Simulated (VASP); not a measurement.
# InAs in VASP: a series of runs

The runs below take InAs through single point, with PBE+D3(BJ).

All numbers are computed with VASP 6.6.1; they aren't measurements. Logs are shortened: lines on timing, memory, paths and dates and some standing lists are left out, and cuts for length are marked.

## (1) The cell of the first run

The cell holds a slab with vacuum, 4 atoms: a = 4.335 Å, b = 4.335 Å, c = 18.839 Å, α = 90.00°, β = 90.00°, γ = 120.00°.

## (2) Single point, PBE+D3(BJ) (layers slid over each other)

INCAR

```
  PREC = Accurate
  ENCUT = 400
  EDIFF = 1E-6
  ISMEAR = 0
  SIGMA = 0.05
  LREAL = F
  LASPH = T
  NELM = 120
  ALGO = Normal
  ISIF = 2
  LWAVE = F
  LCHARG = F
  LDIPOL = T
  IDIPOL = 3
  DIPOL = 0.5 0.5 0.380
  GGA = PE
  IVDW = 12
  NBANDS = 26
  GGA_COMPAT = F
  NELMDL = -8
```

KPOINTS

```
Automatic mesh
0
Gamma
  6 6 1
```

POSCAR

```
InAs
1.0
    4.3353559979      0.0000000000      0.0000000000
   -2.1676779990      3.7545284287      0.0000000000
    0.0000000000      0.0000000000     18.8390615430
In As
2 2
Direct
    0.3333333333      0.6666666667      0.2744048986
    0.8888888889      0.1111111111      0.5201459489
    0.6666666667      0.3333333333      0.2388654015
    1.2222222222     -0.2222222222      0.4846064519
```

Potentials or basis: VASP PAW PBE potentials, release 64 (In_d, As).

Started as:

```
cat potpaw_PBE.64/In_d/POTCAR potpaw_PBE.64/As/POTCAR > POTCAR
mpirun -np 1 vasp_std > vasp.out
```

OUTCAR:

```text
PREC = Accurate
   ENCUT = 400
   EDIFF = 1E-6
   ISMEAR = 0
   LREAL = F
   LASPH = T
   NELM = 120
   ISIF = 2
   GGA = PE
   IVDW = 12
   NELMDL = -8
 IVDW          = 12

 ion  position               nearest neighbor table
   1  0.333  0.667  0.274-   3 2.59   3 2.59   3 2.59
   2  0.889  0.111  0.520-   4 2.59   4 2.59   4 2.59
   3  0.667  0.333  0.239-   1 2.59   1 2.59   1 2.59
   4  0.222  0.778  0.485-   2 2.59   2 2.59   2 2.59

  LATTYP: Found a hexagonal cell.
 ALAT       =     4.3353559979
 C/A-ratio  =     4.3454474216

  Lattice vectors:

 A1 = (   4.3353559979,   0.0000000000,   0.0000000000)
 A2 = (  -2.1676779990,   3.7545284287,   0.0000000000)
 A3 = (   0.0000000000,   0.0000000000,  18.8390615430)

Analysis of symmetry for initial positions (statically):
=====================================================================
 Subroutine PRICEL returns:
 Original cell was already a primitive cell.

 Routine SETGRP: Setting up the symmetry group for a
 hexagonal supercell.

 Subroutine GETGRP returns: Found  2 space group operations
 (whereof  2 operations were pure point group operations)
 out of a pool of 24 trial point group operations.

The static configuration has the point symmetry C_1h.

Analysis of symmetry for dynamics (positions and initial velocities):
=====================================================================
 Subroutine PRICEL returns:
 Original cell was already a primitive cell.

 Routine SETGRP: Setting up the symmetry group for a
 hexagonal supercell.

 Subroutine GETGRP returns: Found  2 space group operations
 (whereof  2 operations were pure point group operations)
 out of a pool of 24 trial point group operations.

The dynamic configuration has the point symmetry C_1h.

 Subroutine INISYM returns: Found  2 space group operations
 (whereof  2 operations are pure point group operations),
 and found     1 'primitive' translations

----------------------------------------------------------------------------------------

                                     Primitive cell

  volume of cell :     306.6475

  direct lattice vectors                    reciprocal lattice vectors
     4.335355998  0.000000000  0.000000000     0.230661565  0.133172517  0.000000000
    -2.167677999  3.754528429  0.000000000     0.000000000  0.266345033  0.000000000
     0.000000000  0.000000000 18.839061543     0.000000000  0.000000000  0.053081200

  length of vectors
     4.335355998  4.335355998 18.839061543     0.266345033  0.266345033  0.053081200

  position of ions in fractional coordinates (direct lattice)
     0.333333333  0.666666667  0.274404899
     0.888888889  0.111111111  0.520145949
     0.666666667  0.333333333  0.238865402
     0.222222222  0.777777778  0.484606452

  ion indices of the primitive-cell ions
   primitive index   ion index
                 1           1
                 2           2
                 3           3
                 4           4

----------------------------------------------------------------------------------------

 KPOINTS: Automatic mesh

Automatic generation of k-mesh.
 Grid dimensions read from file:
 generate k-points for:    6    6    1

 Generating k-lattice:

  Cartesian coordinates                     Fractional coordinates (reciprocal lattice)
     0.038443594  0.022195419  0.000000000     0.166666667 -0.000000000  0.000000000
     0.000000000  0.044390839  0.000000000     0.000000000  0.166666667  0.000000000
     0.000000000  0.000000000  0.053081200     0.000000000  0.000000000  1.000000000

  Length of vectors
     0.044390839  0.044390839  0.053081200

  Shift w.r.t. Gamma in fractional coordinates (k-lattice)
     0.000000000  0.000000000  0.000000000

 Subroutine IBZKPT returns following result:
 ===========================================

 Found     13 irreducible k-points:

 Following reciprocal coordinates:
            Coordinates               Weight
  0.000000  0.000000  0.000000      1.000000
  0.166667  0.000000  0.000000      4.000000
 -0.166667  0.166667  0.000000      2.000000
  0.333333  0.000000  0.000000      4.000000
 -0.333333  0.333333  0.000000      2.000000
  0.500000  0.000000  0.000000      2.000000
  0.500000  0.500000  0.000000      1.000000
  0.166667  0.166667  0.000000      2.000000
 -0.166667  0.333333  0.000000      4.000000
  0.333333  0.166667  0.000000      4.000000
 -0.166667  0.500000  0.000000      4.000000
  0.500000  0.333333  0.000000      4.000000
  0.333333  0.333333  0.000000      2.000000
   k-points           NKPTS =     13   k-points in BZ     NKDIM =     13   number of bands    NBANDS=     26
   number of dos      NEDOS =    301   number of ions     NIONS =      4
   total plane-waves  NPLWV =  98784
   dimension x,y,z NGX =    28 NGY =   28 NGZ =  126
   dimension x,y,z NGXF=    56 NGYF=   56 NGZF=  252
   ions per type =               2   2
   NGX,Y,Z   is equivalent  to a cutoff of  10.74, 10.74, 11.12 a.u.
   NGXF,Y,Z  is equivalent  to a cutoff of  21.47, 21.47, 22.24 a.u.
 SYSTEM =  unknown system
   PREC   = accura    normal or accurate (medium, high low for compatibility)
   ISTART =      0    job   : 0-new  1-cont  2-samecut
   ICHARG =      2    charge: 1-file 2-atom 10-const
   ISPIN  =      1    spin polarized calculation?
   LNONCOLLINEAR =      F non collinear calculations
   LSORBIT =      F    spin-orbit coupling
   LASPH  =      T    aspherical Exc in radial PAW
   ENCUT  =  400.0 eV  29.40 Ry    5.42 a.u.   7.07  7.07 30.72*2*pi/ulx,y,z
   NELM   =    120;   NELMIN=  2; NELMDL= -8     # of ELM steps
   EDIFF  = 0.1E-05   stopping-criterion for ELM
   LREAL  =      F    real-space projection
   EDIFFG = 0.1E-04   stopping-criterion for IOM
   NSW    =      0    number of steps for IOM
   IBRION =     -1    ionic relax: 0-MD 1-quasi-New 2-CG
   NFREE  =      0    steps in history (QN), initial steepest desc. (CG)
   ISIF   =      2    stress and relaxation
   ISYM   =      2    0-nonsym 1-usesym 2-fastsym
   POTIM  = 0.5000    time-step for ionic-motion
   TEBEG  =    0.0;   TEEND  =   0.0 temperature during run
   PSTRESS=    0.0 pullay stress
   NELECT =      36.0000    total number of electrons
   NUPDOWN=      -1.0000    fix difference up-down
   EMIN   =  10.00;   EMAX   =-10.00  energy-range for DOS
   EFERMI =   0.00;   METHOD = LEGACY
   ISMEAR =     0;   SIGMA  =   0.05  broadening in eV -4-tet -1-fermi 0-gaus
   EFERMI_NEDOS =   21; number of points for ismear=-14 and -15
   IALGO  =     38    algorithm
   IMIX   =      4    mixing-type and parameters
     AMIX     =   0.40;   BMIX     =  1.00
     AMIX_MAG =   1.60;   BMIX_MAG =  1.00
  volume/ion in A,a.u.               =      76.66       517.34
  Fermi-wavevector in a.u.,A,eV,Ry     =   0.801609  1.514821  8.742788  0.642577
  Thomas-Fermi vector in A             =   1.909128
   LORBIT       =      0    0 simple, 1 ext, 2 COOP (PROOUT), +10 PAW based schemes
   GGA     = PE    functional components
   LHFCALC =     F    Hartree Fock is set to
   AEXX    =    0.0000 exact exchange contribution
   IVDW    =    12    specifies the selected vdW correction
   LEPSILON=     F    determine dielectric tensor
   LRPA    =     F    only Hartree local field effects (RPA)
 non-spin polarized calculation
 Gauss-broadening in eV      SIGMA  =   0.05
  energy-cutoff  :      400.00
  volume of cell :      306.65
 maximum number of plane-waves:      5613
   NGX = 15   NGY = 15   NGZ = 61

 number of electron      36.0000001 magnetization

 dipolmoment           0.000000      0.000000     -0.164190 electrons x Angstroem

 Free energy of the ion-electron system (eV)
  ---------------------------------------------------
  ext. energy  EPLUGINS =         0.00000000
  ---------------------------------------------------
  free energy    TOTEN  =       -13.87768281 eV

  energy without entropy =      -13.87620914  energy(sigma->0) =      -13.87694597

 E-fermi :  -1.2883     XC(G=0):  -4.1918

 val. band max:       -1.3292810783   @ k =   0.0000   0.0000   0.0000
 cond. band min:      -1.2641677328   @ k =   0.0000   0.0000   0.0000
 fundamental gap:      0.0651133455
 Fermi energy:        -1.2882949221

 k-point     1 :       0.0000    0.0000    0.0000
  band No.  band energies     occupation
      1     -16.2567      2.00000
      2     -16.1437      2.00000
      3     -16.1430      2.00000
      4     -16.0587      2.00000
      5     -16.0568      2.00000
      6     -15.4090      2.00000
[... 18 lines left out ...]
     25       2.9636      0.00000
     26       3.6547      0.00000

 k-point     2 :       0.1667    0.0000    0.0000
  band No.  band energies     occupation
      1     -16.2529      2.00000
      2     -16.1525      2.00000
      3     -16.1384      2.00000
      4     -16.0614      2.00000
      5     -16.0495      2.00000
      6     -15.4062      2.00000
[... 18 lines left out ...]
     25       3.5045      0.00000
     26       3.5999      0.00000

 k-point     3 :      -0.1667    0.1667    0.0000
  band No.  band energies     occupation
      1     -16.2525      2.00000
      2     -16.1523      2.00000
      3     -16.1388      2.00000
      4     -16.0629      2.00000
      5     -16.0483      2.00000
      6     -15.4060      2.00000
[... 18 lines left out ...]
     25       3.5512      0.00000
     26       3.5958      0.00000

 k-point     4 :       0.3333    0.0000    0.0000
  band No.  band energies     occupation
      1     -16.2576      2.00000
      2     -16.1587      2.00000
      3     -16.1326      2.00000
      4     -16.0689      2.00000
      5     -16.0284      2.00000
      6     -15.4133      2.00000
[... 18 lines left out ...]
     25       4.4095      0.00000
     26       4.8852      0.00000

 k-point     5 :      -0.3333    0.3333    0.0000
  band No.  band energies     occupation
      1     -16.2563      2.00000
      2     -16.1592      2.00000
      3     -16.1327      2.00000
      4     -16.0706      2.00000
      5     -16.0274      2.00000
      6     -15.4126      2.00000
[... 18 lines left out ...]
     25       4.3993      0.00000
     26       4.9055      0.00000

 k-point     6 :       0.5000    0.0000    0.0000
  band No.  band energies     occupation
      1     -16.2655      2.00000
      2     -16.1567      2.00000
      3     -16.1310      2.00000
      4     -16.0722      2.00000
      5     -16.0163      2.00000
      6     -15.4222      2.00000
[... 18 lines left out ...]
     25       5.0160      0.00000
     26       5.2164      0.00000

 k-point     7 :       0.5000    0.5000    0.0000
  band No.  band energies     occupation
      1     -16.2640      2.00000
      2     -16.1573      2.00000
      3     -16.1310      2.00000
      4     -16.0740      2.00000
      5     -16.0154      2.00000
      6     -15.4213      2.00000
[... 18 lines left out ...]
     25       4.9123      0.00000
     26       5.1638      0.00000

 k-point     8 :       0.1667    0.1667    0.0000
  band No.  band energies     occupation
      1     -16.2523      2.00000
      2     -16.1602      2.00000
      3     -16.1342      2.00000
      4     -16.0657      2.00000
      5     -16.0362      2.00000
      6     -15.4074      2.00000
[... 18 lines left out ...]
     25       3.4745      0.00000
     26       4.3076      0.00000

 k-point     9 :      -0.1667    0.3333    0.0000
  band No.  band energies     occupation
      1     -16.2516      2.00000
      2     -16.1600      2.00000
      3     -16.1346      2.00000
      4     -16.0670      2.00000
      5     -16.0354      2.00000
      6     -15.4069      2.00000
[... 18 lines left out ...]
     25       3.4435      0.00000
     26       4.3903      0.00000

 k-point    10 :       0.3333    0.1667    0.0000
  band No.  band energies     occupation
      1     -16.2573      2.00000
      2     -16.1592      2.00000
      3     -16.1337      2.00000
      4     -16.0694      2.00000
      5     -16.0229      2.00000
      6     -15.4141      2.00000
[... 18 lines left out ...]
     25       4.4070      0.00000
     26       4.8344      0.00000

 k-point    11 :      -0.1667    0.5000    0.0000
  band No.  band energies     occupation
      1     -16.2570      2.00000
      2     -16.1590      2.00000
      3     -16.1339      2.00000
      4     -16.0699      2.00000
      5     -16.0227      2.00000
      6     -15.4138      2.00000
[... 18 lines left out ...]
     25       4.5075      0.00000
     26       4.7074      0.00000

 k-point    12 :       0.5000    0.3333    0.0000
  band No.  band energies     occupation
      1     -16.2561      2.00000
      2     -16.1595      2.00000
      3     -16.1339      2.00000
      4     -16.0709      2.00000
      5     -16.0221      2.00000
      6     -15.4133      2.00000
[... 18 lines left out ...]
     25       4.4348      0.00000
     26       4.8478      0.00000

 k-point    13 :       0.3333    0.3333    0.0000
  band No.  band energies     occupation
      1     -16.2525      2.00000
      2     -16.1594      2.00000
      3     -16.1363      2.00000
      4     -16.0682      2.00000
      5     -16.0248      2.00000
      6     -15.4099      2.00000
[... 18 lines left out ...]
     25       4.4285      0.00000
     26       4.7542      0.00000

------------------------ aborting loop because EDIFF is reached ----------------------------------------

 vacuum level on the upper side and lower side of the slab       (xc-potential included)        -0.896         0.874

 Edisp (eV)   -0.70663

 E8    (eV) :    -0.3354

  FORCE on cell =-STRESS in cart. coord.  units (eV):
  Direction    XX          YY          ZZ          XY          YZ          ZX
  --------------------------------------------------------------------------------------
  -------------------------------------------------------------------------------------
  Total       0.03912     0.10082    -0.90199     0.05343    -0.07187     0.12448
  in kB       0.20438     0.52675    -4.71274     0.27919    -0.37550     0.65039
  external pressure =       -1.33 kB  Pullay stress =        0.00 kB

 VOLUME and BASIS-vectors are now :
 -----------------------------------------------------------------------------
  energy-cutoff  :      400.00
  volume of cell :      306.65
      direct lattice vectors                 reciprocal lattice vectors
     4.335355998  0.000000000  0.000000000     0.230661565  0.133172517  0.000000000
    -2.167677999  3.754528429  0.000000000     0.000000000  0.266345033  0.000000000
     0.000000000  0.000000000 18.839061543     0.000000000  0.000000000  0.053081200

 POSITION                                       TOTAL-FORCE (eV/Angst)
 -----------------------------------------------------------------------------------
     -0.00000      2.50302      5.16953        -0.018805      0.010857      0.230347
      3.61280      0.41717      9.79906        -0.020341      0.011744     -0.067269
      2.16768      1.25151      4.50000        -0.013752      0.007940     -0.021694
     -0.72256      2.92019      9.12953         0.052898     -0.030541     -0.141384
 -----------------------------------------------------------------------------------
    total drift:                                0.000296     -0.000170     -0.001121

  FREE ENERGIE OF THE ION-ELECTRON SYSTEM (eV)
  ---------------------------------------------------
  free  energy   TOTEN  =       -14.5843097755 eV

  energy  without entropy=      -14.5828361076  energy(sigma->0) =      -14.58357294

 vacuum level on the upper side and lower side of the slab         2.284         4.134
```

Wall time 3.2 min (1 thread of Intel Xeon (Emerald Rapids), shared host); peak memory 0.33 GiB.

What came out:

```yaml
Free_energy: -14.5843 eV
Largest_force: 0.231 eV/Å
Band_gap_on_the_k_mesh: 0.07 eV
Dispersion_energy_per_atom: -0.177 eV
```

Forces on the atoms (eV/Å):
```
In  -0.019  0.011  0.230
In  -0.020  0.012 -0.067
As  -0.014  0.008 -0.022
As   0.053 -0.031 -0.141
```

Caveat: the cell differs from its parent crystal (layers slid over each other); semilocal functionals underestimate gaps, and a narrow one can read as zero; spin-orbit coupling is left out, which moves the levels of the heavy elements.

(Continued in part 2 of 2.)
